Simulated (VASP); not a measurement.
Here is a VASP 6.6.1 calculation.

The input INCAR:

```
SYSTEM = MoS2
PREC = Accurate
ENCUT = 400
EDIFF = 1E-6
ISMEAR = 0
SIGMA = 0.04
LREAL = .FALSE.
LASPH = .TRUE.
NELM = 120
ALGO = Normal
ISIF = 2
LWAVE = .FALSE.
LCHARG = .TRUE.
LDIPOL = .TRUE.
IDIPOL = 3
DIPOL = 0.5 0.5 0.687
GGA = PS
IVDW = 12
LELF = .TRUE.
LVHAR = .TRUE.
LVACPOTAV = .TRUE.
NBANDS = 20
GGA_COMPAT = .FALSE.
NELMDL = -8
```

Contents of KPOINTS:

```
Automatic mesh
0
G
  12 12 1
  0 0 0
```

File POSCAR:

```
MoS2
1.0
    3.1167678402      0.0000000000      0.0000000000
   -1.5583839201      2.6992001273      0.0000000000
    0.0000000000      0.0000000000     27.6127664622
S Mo
2 1
Direct
    0.6666666667      0.3333333333      0.6296954267
    0.6666666667      0.3333333333      0.7436653862
    0.0000000000      1.0000000000      0.6870389607
```

Potentials or basis: VASP PAW PBE potentials, release 64 (S, Mo_sv).

Launch:

```console
$ cat potpaw_PBE.64/S/POTCAR potpaw_PBE.64/Mo_sv/POTCAR > POTCAR
$ mpirun -np 1 vasp_std > vasp.out
```

Question: Estimate the largest force.

Answer: 0.335 eV/Å.

Question: What does it give for the band gap on the k mesh?

Answer: 1.89 eV (least direct gap 1.92 eV).

Forces on the atoms (eV/Å):
```
S    0.000  0.000  0.335
S    0.000  0.000 -0.023
Mo   0.000  0.000 -0.312
```

Caveat: the PAW data sets were made with another functional, which shifts forces and pressure a little.

The PBEsol+D3(BJ) single point behind this (3 atoms in its input) took 2.8 min of wall time on one MPI rank of Intel Xeon 8259CL. The host was shared, so the time is rough.
